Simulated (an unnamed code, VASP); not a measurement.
**Two plane-wave programs on HfMg2**

```xyz
3
Lattice="0.0000 3.4681 3.4681 3.4681 0.0000 3.4681 3.4681 3.4681 0.0000" Properties=species:S:1:pos:R:3 pbc="T T T"
Mg    1.7340    1.7340    1.7340
Mg    5.2021    5.2021    5.2021
Hf    0.0000    0.0000    0.0000
```

Alike in both runs: functional PBE; k mesh 6 × 6 × 6; occupations gaussian, width 0.1 eV; no spin polarisation.

The unnamed code relaxed the structure, and its values are those at the end. VASP's run is a single point on that final structure, the one shown.

|  | VASP | unnamed code |
| --- | --- | --- |
| version | VASP 6.6.1 | unnamed code |
| potentials or method | VASP PAW PBE potentials, release 64 (Mg, Hf_pv) | scalar-relativistic, plane waves, PAW |
| plane-wave cutoff (eV) | 520 | 420 |
| valence electrons in the cell | 14 | 46 |

|  | VASP | unnamed code | unnamed code less VASP |
| --- | --- | --- | --- |
| gap on the k mesh at the Fermi level (eV) | none | none | - |
| pressure (GPa) | 0.1 | 0.1 | +0.06 |

A gap of «none» marks a metal or a gap that the smearing closes. VASP's potentials hold 14 valence electrons a cell and the unnamed code's 46, so a difference there can come from the potentials and not from the codes.

Spin-orbit coupling is off throughout.

Time and hardware:

- unnamed code: 22 s of wall time on 1 thread of an Intel Xeon at 2.7 GHz, started by `dft run input.yaml --threads 1 --pin off --max-ram 2560MiB --backend cpu --events-out ev --progress --plain --runs-dir out`.

Each run was timed once on a shared host, so it is rough. The unnamed code's time covers its whole relaxation, of 8 steps. The unnamed code was a development build. These times show the scale of the cost.
